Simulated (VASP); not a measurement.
# SnO (Immm) in VASP: single point with HSE06

Aim: the single point of SnO with HSE06.

All numbers are computed with VASP 6.6.1; they aren't measurements. Logs are shortened: lines on timing, memory, paths and dates and some standing lists are left out, and cuts for length are marked.

### 1 The cell of the first run

Symmetry: Immm, No. 71, orthorhombic system. The conventional cell has a = 3.517 Å, b = 3.659 Å, c = 5.074 Å, α = 90.00°, β = 90.00°, γ = 90.00°. Within 3.3 Å of Sn (site symmetry mmm) lie 6 O at 2.54 Å. O (site symmetry mmm) has 6 Sn at 2.54 Å within 3.3 Å.

### 2 Single point, HSE06 (shear xy strain -4.0%)

Contents of POSCAR:

```
SnO
1.0
   -0.0503589191      2.5369732568      2.5369732568
    2.5369732568     -0.0503589191      2.5369732568
    2.4866143377      2.4866143377      0.0000000000
Sn O
1 1
Direct
    0.0000000000      0.0000000000      0.0000000000
    0.5000000000      0.5000000000      0.5000000000
```

Contents of INCAR.step1:

```
PREC     = Accurate       # precision mode
ENCUT    = 520            # plane-wave cutoff, eV
EDIFF    = 1E-5           # SCF threshold, eV
ISMEAR   = 0              # smearing method
SIGMA    = 0.01           # smearing width, eV
LREAL    = False          # projectors in reciprocal space
LASPH    = True           # aspherical terms in the spheres
NELM     = 100            # most SCF steps
ALGO     = Normal         # electronic algorithm
ISIF     = 2              # what is computed and relaxed
LWAVE    = True           # write WAVECAR
LCHARG   = False          # write CHGCAR
GGA      = PE             # functional
NBANDS   = 17             # bands
KPAR     = 2
```

Contents of INCAR.step2:

```
PREC     = Accurate       # precision mode
ENCUT    = 520            # plane-wave cutoff, eV
EDIFF    = 1E-6           # SCF threshold, eV
ISMEAR   = 0              # smearing method
SIGMA    = 0.01           # smearing width, eV
LREAL    = False          # projectors in reciprocal space
LASPH    = True           # aspherical terms in the spheres
NELM     = 100            # most SCF steps
ALGO     = Normal         # electronic algorithm
ISIF     = 2              # what is computed and relaxed
LWAVE    = False          # write WAVECAR
LCHARG   = False          # write CHGCAR
GGA      = PE             # functional
LHFCALC  = True           # exact exchange
HFSCREEN = 0.2079         # screening, 1/A
PRECFOCK = Normal       
ISTART   = 1            
NBANDS   = 17             # bands
KPAR     = 2
```

Contents of KPOINTS:

```
Automatic mesh
0
Gamma
  6 6 6
```

Potentials or basis: VASP PAW PBE potentials, release 64 (Sn_d, O).

The run is started by

```
$ cat potpaw_PBE.64/Sn_d/POTCAR potpaw_PBE.64/O/POTCAR > POTCAR
$ cp INCAR.step1 INCAR
$ mpirun -np 2 vasp_std > vasp.out
$ cp INCAR.step2 INCAR
$ mpirun -np 2 vasp_std > vasp.out
```

OUTCAR:

```text
PREC = Accurate
   ENCUT = 520
   EDIFF = 1E-6
   ISMEAR = 0
   LREAL = False
   LASPH = True
   NELM = 100
   ISIF = 2
   GGA = PE
   LHFCALC = True
   HFSCREEN = 0.2079
   PRECFOCK = Normal
   ISTART = 1

 ion  position               nearest neighbor table
   1  0.000  0.000  0.000-   2 2.54   2 2.54   2 2.54   2 2.54   2 2.54   2 2.54
   2  0.500  0.500  0.500-   1 2.54   1 2.54   1 2.54   1 2.54   1 2.54   1 2.54

  LATTYP: Found a body centered orthorhombic cell.
 ALAT       =     3.5166037208
 B/A-ratio  =     1.0405040045
 C/A-ratio  =     1.4428542186

  Lattice vectors:

 A1 = (   0.0503589191,  -2.5369732568,  -2.5369732568)
 A2 = (  -0.0503589191,   2.5369732568,  -2.5369732568)
 A3 = (   2.5369732568,  -0.0503589191,   2.5369732568)

Analysis of symmetry for initial positions (statically):
=====================================================================
 Subroutine PRICEL returns:
 Original cell was already a primitive cell.

 Routine SETGRP: Setting up the symmetry group for a
 body centered orthorhombic supercell.

 Subroutine GETGRP returns: Found  8 space group operations
 (whereof  8 operations were pure point group operations)
 out of a pool of  8 trial point group operations.

The static configuration has the point symmetry D_2h.

Analysis of symmetry for dynamics (positions and initial velocities):
=====================================================================
 Subroutine PRICEL returns:
 Original cell was already a primitive cell.

 Routine SETGRP: Setting up the symmetry group for a
 body centered orthorhombic supercell.

 Subroutine GETGRP returns: Found  8 space group operations
 (whereof  8 operations were pure point group operations)
 out of a pool of  8 trial point group operations.

The dynamic configuration has the point symmetry D_2h.

 Subroutine INISYM returns: Found  8 space group operations
 (whereof  8 operations are pure point group operations),
 and found     1 'primitive' translations

----------------------------------------------------------------------------------------

                                     Primitive cell

  volume of cell :      32.6442

  direct lattice vectors                    reciprocal lattice vectors
    -0.050358919  2.536973257  2.536973257    -0.193249249  0.193249249  0.197085247
     2.536973257 -0.050358919  2.536973257     0.193249249 -0.193249249  0.197085247
     2.486614338  2.486614338  0.000000000     0.201076617  0.201076617 -0.197085247

  length of vectors
     3.588175390  3.588175390  3.516603721     0.336946789  0.336946789  0.345985847

  position of ions in fractional coordinates (direct lattice)
     0.000000000  0.000000000  0.000000000
     0.500000000  0.500000000  0.500000000

  ion indices of the primitive-cell ions
   primitive index   ion index
                 1           1
                 2           2

----------------------------------------------------------------------------------------

 KPOINTS: Automatic mesh

Automatic generation of k-mesh.
 Grid dimensions read from file:
 generate k-points for:    6    6    6

 Generating k-lattice:

  Cartesian coordinates                     Fractional coordinates (reciprocal lattice)
    -0.032208208  0.032208208  0.032847541     0.166666667 -0.000000000  0.000000000
     0.032208208 -0.032208208  0.032847541    -0.000000000  0.166666667  0.000000000
     0.033512770  0.033512770 -0.032847541     0.000000000  0.000000000  0.166666667

  Length of vectors
     0.056157798  0.056157798  0.057664308

  Shift w.r.t. Gamma in fractional coordinates (k-lattice)
     0.000000000  0.000000000  0.000000000

 Subroutine IBZKPT returns following result:
 ===========================================

 Found     46 irreducible k-points:

 Following reciprocal coordinates:
            Coordinates               Weight
  0.000000  0.000000  0.000000      1.000000
  0.166667  0.000000  0.000000      4.000000
  0.333333  0.000000  0.000000      4.000000
  0.500000  0.000000  0.000000      2.000000
  0.166667  0.166667  0.000000      2.000000
  0.333333  0.166667  0.000000      4.000000
[... 16 lines left out ...]
 -0.166667  0.333333  0.166667      4.000000
  0.500000  0.500000  0.166667      4.000000
 [... further k-points ...]
   k-points           NKPTS =     46   k-points in BZ     NKDIM =    216   number of bands    NBANDS=     17
   number of dos      NEDOS =    301   number of ions     NIONS =      2
   total plane-waves  NPLWV =  21952
   dimension x,y,z NGX =    28 NGY =   28 NGZ =   28
   dimension x,y,z NGXF=    56 NGYF=   56 NGZF=   56
   ions per type =               1   1
   NGX,Y,Z   is equivalent  to a cutoff of  12.97, 12.97, 13.24 a.u.
   NGXF,Y,Z  is equivalent  to a cutoff of  25.95, 25.95, 26.47 a.u.
 SYSTEM =  unknown system
   PREC   = accura    normal or accurate (medium, high low for compatibility)
   ISTART =      1    job   : 0-new  1-cont  2-samecut
   ICHARG =      0    charge: 1-file 2-atom 10-const
   ISPIN  =      1    spin polarized calculation?
   LNONCOLLINEAR =      F non collinear calculations
   LSORBIT =      F    spin-orbit coupling
   LASPH  =      T    aspherical Exc in radial PAW
   ENCUT  =  520.0 eV  38.22 Ry    6.18 a.u.   6.67  6.67  6.54*2*pi/ulx,y,z
   NELM   =    100;   NELMIN=  2; NELMDL=  0     # of ELM steps
   EDIFF  = 0.1E-05   stopping-criterion for ELM
   LREAL  =      F    real-space projection
   EDIFFG = 0.1E-04   stopping-criterion for IOM
   NSW    =      0    number of steps for IOM
   IBRION =     -1    ionic relax: 0-MD 1-quasi-New 2-CG
   NFREE  =      0    steps in history (QN), initial steepest desc. (CG)
   ISIF   =      2    stress and relaxation
   ISYM   =      3    0-nonsym 1-usesym 2-fastsym
   POTIM  = 0.5000    time-step for ionic-motion
   TEBEG  =    0.0;   TEEND  =   0.0 temperature during run
   PSTRESS=    0.0 pullay stress
   NELECT =      20.0000    total number of electrons
   NUPDOWN=      -1.0000    fix difference up-down
   EMIN   =  10.00;   EMAX   =-10.00  energy-range for DOS
   EFERMI =   0.00;   METHOD = LEGACY
   ISMEAR =     0;   SIGMA  =   0.01  broadening in eV -4-tet -1-fermi 0-gaus
   EFERMI_NEDOS =   21; number of points for ismear=-14 and -15
   IALGO  =     38    algorithm
   IMIX   =      1    mixing-type and parameters
     AMIX     =   0.40;   BMIX     =  1.00
     AMIX_MAG =   1.60;   BMIX_MAG =  1.00
  volume/ion in A,a.u.               =      16.32       110.15
  Fermi-wavevector in a.u.,A,eV,Ry     =   1.390431  2.627533 26.304107  1.933297
  Thomas-Fermi vector in A             =   2.514366
   LORBIT       =      0    0 simple, 1 ext, 2 COOP (PROOUT), +10 PAW based schemes
   GGA     = PE    functional components
   LHFCALC =     T    Hartree Fock is set to
   PRECFOCK=normal    Normal, Fast or Accurate (Low or Medium for compatibility)
   ENCUT4O =  -1.0   cutoff for four orbital integrals eV
   NKREDX  =     1    reduce k-point grid by
   NKREDY  =     1    reduce k-point grid by
   NKREDZ  =     1    reduce k-point grid by
   AEXX    =    0.2500 exact exchange contribution
   HFSCREEN=    0.2079 screening length (either q_TF or 0.3 A-1)
   HFSCREENC=   0.2079 screening length for correlation (either q_TF or 0.3 A-1)
   ENCUTFOCK=  -1.0 apply spherical cutoff to Coloumb kernel
   IVDW    =     0    specifies the selected vdW correction
   LEPSILON=     F    determine dielectric tensor
   LRPA    =     F    only Hartree local field effects (RPA)
 non-spin polarized calculation
 Gauss-broadening in eV      SIGMA  =   0.01
  energy-cutoff  :      520.00
  volume of cell :       32.64
 maximum number of plane-waves:       900
  NGX = 24; NGY = 24; NGZ = 20

 number of electron      20.0000000 magnetization

 Free energy of the ion-electron system (eV)
  ---------------------------------------------------
  ext. energy  EPLUGINS =         0.00000000
  ---------------------------------------------------
  free energy    TOTEN  =       -12.77411596 eV

  energy without entropy =      -12.77411596  energy(sigma->0) =      -12.77411596

 E-fermi :   7.4329     XC(G=0):  -8.9331

 val. band max:        7.2921046872   @ k =  -0.3333   0.0000   0.1667
 cond. band min:       8.4570454315   @ k =   0.5000   0.0000   0.0000
 fundamental gap:      1.1649407443
 Fermi energy:         7.4328956589

 k-point     1 :       0.0000    0.0000    0.0000
  band No.  band energies     occupation
      1     -16.1421      2.00000
      2     -16.1401      2.00000
      3     -16.1342      2.00000
      4     -16.0814      2.00000
      5     -16.0796      2.00000
      6     -13.3943      2.00000
[... 9 lines left out ...]
     16      18.8271      0.00000
     17      18.9550      0.00000

 k-point     2 :       0.1667    0.0000    0.0000
  band No.  band energies     occupation
      1     -16.1419      2.00000
      2     -16.1341      2.00000
      3     -16.1256      2.00000
      4     -16.0827      2.00000
      5     -16.0800      2.00000
      6     -13.2473      2.00000
[... 9 lines left out ...]
     16      19.9468      0.00000
     17      22.3904      0.00000

 k-point     3 :       0.3333    0.0000    0.0000
  band No.  band energies     occupation
      1     -16.1487      2.00000
      2     -16.1323      2.00000
      3     -16.1295      2.00000
      4     -16.0643      2.00000
      5     -16.0637      2.00000
      6     -12.9313      2.00000
[... 9 lines left out ...]
     16      21.7328      0.00000
     17      23.8225      0.00000

 k-point     4 :       0.5000    0.0000    0.0000
  band No.  band energies     occupation
      1     -16.1557      2.00000
      2     -16.1368      2.00000
      3     -16.1328      2.00000
      4     -16.0517      2.00000
      5     -16.0487      2.00000
      6     -12.7609      2.00000
[... 9 lines left out ...]
     16      22.8291      0.00000
     17      23.1532      0.00000

 k-point     5 :       0.1667    0.1667    0.0000
  band No.  band energies     occupation
      1     -16.1541      2.00000
      2     -16.1193      2.00000
      3     -16.1154      2.00000
      4     -16.1123      2.00000
      5     -16.0715      2.00000
      6     -13.1708      2.00000
[... 9 lines left out ...]
     16      21.9116      0.00000
     17      22.8078      0.00000

 k-point     6 :       0.3333    0.1667    0.0000
  band No.  band energies     occupation
      1     -16.1792      2.00000
      2     -16.1447      2.00000
      3     -16.1037      2.00000
      4     -16.0916      2.00000
      5     -16.0561      2.00000
      6     -12.8649      2.00000
[... 9 lines left out ...]
     16      23.3106      0.00000
     17      25.0639      0.00000
[... 281 lines left out ...]
 k-point    21 :       0.5000    0.3333    0.1667
  band No.  band energies     occupation
      1     -16.2300      2.00000
      2     -16.1428      2.00000
      3     -16.1017      2.00000
      4     -16.0668      2.00000
      5     -16.0603      2.00000
      6     -12.5549      2.00000
[... 9 lines left out ...]
     16      24.4896      0.00000
     17      24.7271      0.00000

 k-point    22 :      -0.3333    0.3333    0.1667
  band No.  band energies     occupation
      1     -16.2546      2.00000
      2     -16.1233      2.00000
      3     -16.1063      2.00000
      4     -16.0821      2.00000
      5     -16.0496      2.00000
      6     -12.4076      2.00000
[... 9 lines left out ...]
     16      25.3106      0.00000
     17      25.6731      0.00000

 k-point    23 :      -0.1667    0.3333    0.1667
  band No.  band energies     occupation
      1     -16.2302      2.00000
      2     -16.1394      2.00000
      3     -16.1078      2.00000
      4     -16.0655      2.00000
      5     -16.0620      2.00000
      6     -12.5690      2.00000
[... 9 lines left out ...]
     16      24.6832      0.00000
     17      24.9577      0.00000

 k-point    24 :       0.5000    0.5000    0.1667
  band No.  band energies     occupation
      1     -16.3098      2.00000
      2     -16.1618      2.00000
      3     -16.0674      2.00000
      4     -16.0624      2.00000
      5     -16.0412      2.00000
      6     -12.3398      2.00000
[... 9 lines left out ...]
     16      24.9011      0.00000
     17      25.4460      0.00000

 [... further k-points ...]
[... 5 lines left out ...]
  --------------------------------------------------------------------------------------
  -------------------------------------------------------------------------------------
  Total       -0.0409778     -0.0409778     -0.0612993      0.1610607      0.0000000      0.0000000
  in kB       -2.0111902     -2.0111902     -3.0085685      7.9048498      0.0000000      0.0000000
  external PRESSURE =      -2.3436496 kB  Pullay stress =       0.0000000 kB

 VOLUME and BASIS-vectors are now :
 -----------------------------------------------------------------------------
  energy-cutoff  :      520.00
  volume of cell :       32.64
      direct lattice vectors                 reciprocal lattice vectors
    -0.050358919  2.536973257  2.536973257    -0.193249249  0.193249249  0.197085247
     2.536973257 -0.050358919  2.536973257     0.193249249 -0.193249249  0.197085247
     2.486614338  2.486614338  0.000000000     0.201076617  0.201076617 -0.197085247

 POSITION                                       TOTAL-FORCE (eV/Angst)
 -----------------------------------------------------------------------------------
      0.00000      0.00000      0.00000         0.000000      0.000000     -0.000000
      2.48661      2.48661      2.53697         0.000000     -0.000000      0.000000
 -----------------------------------------------------------------------------------
    total drift:                                0.000003      0.000003     -0.000002

  FREE ENERGIE OF THE ION-ELECTRON SYSTEM (eV)
  ---------------------------------------------------
  free  energy   TOTEN  =       -12.7741159565 eV

  energy  without entropy=      -12.7741159565  energy(sigma->0) =      -12.77411596
```

It took 81 min on 2 MPI ranks of Intel Xeon Platinum 8375C at 2.90GHz (Ice Lake), shared host; peak memory 0.28 GiB.

What came out:

```
Free energy            : -12.7741 eV
Pressure               : -0.2 GPa
Band gap on the k mesh : 1.16 eV (least direct gap 1.29 eV)
```

Levels at points of the mesh, in eV from the valence-band top:
| k point | band 8 | band 9 | band 10 | band 11 | band 12 | band 13 |
| --- | --- | --- | --- | --- | --- | --- |
| (0.00, 0.00, 0.00) | -3.86 | -3.75 | -3.62 | 9.04 | 9.09 | 9.29 |
| (0.50, 0.00, 0.00) | -3.52 | -3.44 | -0.13 | 1.16 | 5.52 | 5.69 |
| (0.50, 0.50, 0.00) | -5.11 | -4.72 | -4.71 | 4.64 | 6.08 | 7.00 |
| (0.00, 0.00, 0.50) | -3.60 | -3.53 | -0.34 | 1.20 | 5.13 | 5.28 |
| (0.50, 0.00, 0.50) | -4.92 | -4.92 | -4.68 | 4.60 | 6.04 | 7.17 |

Caveat: the cell differs from its parent crystal (shear xy strain -4.0%); the structure was generated, so it needn't be the stable form of SnO; the PAW data sets were made with another functional, which shifts forces and pressure a little; spin-orbit coupling is left out, which moves the levels of the heavy elements. A k mesh can miss the band edges.
